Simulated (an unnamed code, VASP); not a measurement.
**IrRu2 in VASP and in the unnamed code**

Contents of INCAR:

```
PREC = Accurate ; ENCUT = 600
EDIFF = 1E-6 ; ISMEAR = 0
SIGMA = 0.1 ; LREAL = F
LASPH = T ; NELM = 80
ALGO = Fast ; ISIF = 3
LWAVE = F ; LCHARG = F
GGA = PE ; IBRION = 2
NSW = 100 ; EDIFFG = -0.01
```

The input KPOINTS:

```
Automatic mesh
0
Gamma
  12 12 18
```

The input POSCAR:

```
IrRu2
1.0
    4.5847593156      0.0000000000      0.0000000000
   -2.2923796578      3.9705180376      0.0000000000
    0.0000000000      0.0000000000      2.5362759399
Ru Ir
2 1
Direct
    0.3333333333      0.6666666667      0.5000000000
    0.6666666667      0.3333333333      0.5000000000
    0.0000000000      0.0000000000      0.5000000000
```

Input for the unnamed code:

```yaml
crystal:
  lattice:
    - [4.5847593156, 0.0, 0.0]
    - [-2.2923796578, 3.9705180376, 0.0]
    - [0.0, 0.0, 2.5362759399]
  atoms:
    - { symbol: Ru, position: [0.3333333333, 0.6666666667, 0.5] }
    - { symbol: Ru, position: [0.6666666667, 0.3333333333, 0.5] }
    - { symbol: Ir, position: [0.0, 0.0, 0.5] }
basis:
  ecutwfc: 420
kpoints:
  mp_grid: { grid: [12, 12, 18] }
hamiltonian:
  xc: pbe
scf:
  occupations: { method: gaussian, width: 0.1 }
output:
  forces: true
  stress: true
  eigenvalues: true
relax:
  adjacent_minimum: "off"
  f_tol: 0.01
  max_steps: 80
  cell: { stress_tol: 0.05 }
```

Alike in both runs: task relaxation of cell and atoms; functional PBE; k mesh 12 × 12 × 18; occupations gaussian, width 0.1 eV; no spin polarisation.

|  | VASP | unnamed code |
| --- | --- | --- |
| version | VASP 6.6.1 | unnamed code |
| potentials or method | VASP PAW PBE potentials, release 64 (Ru_pv, Ir) | scalar-relativistic, plane waves, PAW |
| plane-wave cutoff (eV) | 600 | 420 |
| valence electrons in the cell | 37 | 49 |

|  | VASP | unnamed code | unnamed code less VASP |
| --- | --- | --- | --- |
| gap on the k mesh at the Fermi level, each at its own relaxed structure (eV) | none | none | - |
| relaxed volume (Å³/atom) | 15.37 | 15.37 | -0.010 |
| relaxed length of the cell vector where the two differ most in proportion (Å) | 4.600 | 4.598 | -0.0012 |

A gap of «none» marks a metal or a gap that the smearing closes. VASP's potentials hold 37 valence electrons a cell and the unnamed code's 49, so a difference there can come from the potentials and not from the codes.

Spin-orbit coupling is off throughout. Noted on VASP's run: too few bands were computed for a metal, which touches its energy and stress.

Run times:

- unnamed code: 40 s of wall time on 1 thread of an Intel Xeon Gold 6455B (Sapphire Rapids), started by `dft run input.yaml --threads 1 --pin off --max-ram 2560MiB --backend cpu --events-out ev --progress --plain --runs-dir out`.

Each time is that of a single run on a shared host, so it is rough. The unnamed code's time covers its whole relaxation, of 6 steps. The unnamed code was a development build. These times show the scale of the cost.
